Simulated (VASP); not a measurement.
Write the native input for VASP 6.6.1 that does the following.

```
Task                   : single point
Functional             : PBEsol
Potentials or basis    : VASP PAW PBE potentials, release 64 (Al, N)
Cutoff                 : 520 eV
k mesh                 : 6 × 6 × 6
Occupations            : gaussian, width 0.05 eV
Spin                   : no spin polarisation
Dipole correction      : no
Further INCAR settings : ALGO = Normal; EDIFF = 1e-06; NBANDS = 26
```

The structure of AlN lies in POSCAR:

```
AlN
1.0
    4.3771405283      0.0000000000      0.0000000000
    0.0000000000     -4.3771405283      0.0000000000
    0.0000000000      0.0000000000     -4.3771405283
Al N
4 4
Direct
   -0.1017735824      0.0287859161     -0.1017735824
    0.5000000000      0.5000000000      0.0000000000
    0.5000000000      0.0000000000      0.5000000000
    0.0000000000      0.5000000000      0.5000000000
    0.7500000000      0.7500000000      0.7500000000
    0.2500000000      0.2500000000      0.7500000000
    0.2500000000      0.7500000000      0.2500000000
    0.7500000000      0.2500000000      0.2500000000
```

This cell differs from its parent crystal: atom 1 (Al) moved by -0.630 Å along [1 1 0] and -0.126 Å along [0 0 1].

These files were run (other wordings do the same):

INCAR

```
SYSTEM = AlN
PREC     = Accurate       ! precision mode
ENCUT    = 520            ! plane-wave cutoff, eV
EDIFF    = 1E-6           ! SCF threshold, eV
ISMEAR   = 0              ! smearing method
SIGMA    = 0.05           ! smearing width, eV
LREAL    = .FALSE.        ! projectors in reciprocal space
LASPH    = .TRUE.         ! aspherical terms in the spheres
NELM     = 80             ! most SCF steps
ALGO     = Normal         ! electronic algorithm
ISIF     = 2              ! what is computed and relaxed
LWAVE    = .FALSE.        ! write WAVECAR
LCHARG   = .TRUE.         ! write CHGCAR
GGA      = PS             ! functional
LELF     = .TRUE.         ! ELF
LVHAR    = .TRUE.       
NBANDS   = 26             ! bands
```

KPOINTS

```
regular mesh
0
G
  6 6 6
  0 0 0
```

Potentials or basis: VASP PAW PBE potentials, release 64 (Al, N).

The run is started by

```bash
$ cat potpaw_PBE.64/Al/POTCAR potpaw_PBE.64/N/POTCAR > POTCAR
$ mpirun -np 1 vasp_std > vasp.out
```

Results of the run:

| Quantity | Value |
| --- | --- |
| Pressure | 10.8 GPa |
| Largest force | 14.780 eV/Å |
| Band gap on the k mesh | zero (bands 16 and 17 overlap by 0.11 eV) |

Caveat: the cell differs from its parent crystal (atom 1 (Al) moved by -0.630 Å along [1 1 0] and -0.126 Å along [0 0 1]); the stress differs along the axes, from 5 to 23 GPa; semilocal functionals underestimate gaps, and a narrow one can read as zero; the PAW data sets were made with another functional, which shifts forces and pressure a little.

Wall time 2.7 min on 1 thread of Intel(R) Xeon(R) Platinum 8375C CPU @ 2.90GHz (Ice Lake), with other jobs on the host, peak memory 0.26 GiB.
